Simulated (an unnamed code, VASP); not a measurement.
**Te in VASP and in the unnamed code**

```
Te
1.0
     3.20783    0.00000    0.00000
     0.00000    3.20783    0.00000
     0.00000    0.00000    3.20783
Te
1
Direct
  0.00000 0.00000 0.00000
```

Alike in both runs: functional PBE; k mesh 13 × 13 × 13; occupations fermi-dirac, width 0.05 eV; non-collinear spin, spin-orbit coupling.

The unnamed code relaxed the structure, and its values are those at the end. VASP's run is a single point on that final structure, the one shown.

|  | VASP | unnamed code |
| --- | --- | --- |
| version | VASP 6.6.1 | unnamed code |
| potentials or method | VASP PAW PBE potentials, release 64 (Te) | PAW with the unnamed code's default frozen-core files, fully relativistic files with spin-orbit coupling |
| plane-wave cutoff (eV) | 520 | 420 |
| valence electrons in the cell | 6 | 16 |

```tsv
	VASP	unnamed code	unnamed code less VASP
pressure (GPa)	-0.1	0.0	+0.06
```

The functional is the same, so the differences come from potentials, cutoffs and numerics. VASP's potentials hold 6 valence electrons a cell and the unnamed code's 16, so a difference there can come from the potentials and not from the codes.

Run times:

|  | VASP | unnamed code |
| --- | --- | --- |
| wall time | not given | 20 s |
| run on | 1 core | 2 threads |
| processor | AMD EPYC 7R43 (Zen 3) | Arm Neoverse V1 |
| launch command | `mpirun -np 1 vasp_ncl > vasp.out` | `dft run input.yaml --threads 2 --pin off --max-ram 5120MiB --backend cpu --events-out ev --progress --plain --runs-dir out` |

Each time is that of a single run on a host shared with other jobs, which can slow it. The unnamed code's time covers its whole relaxation, of 5 steps. The unnamed code was a development build. These times show the scale of the cost.
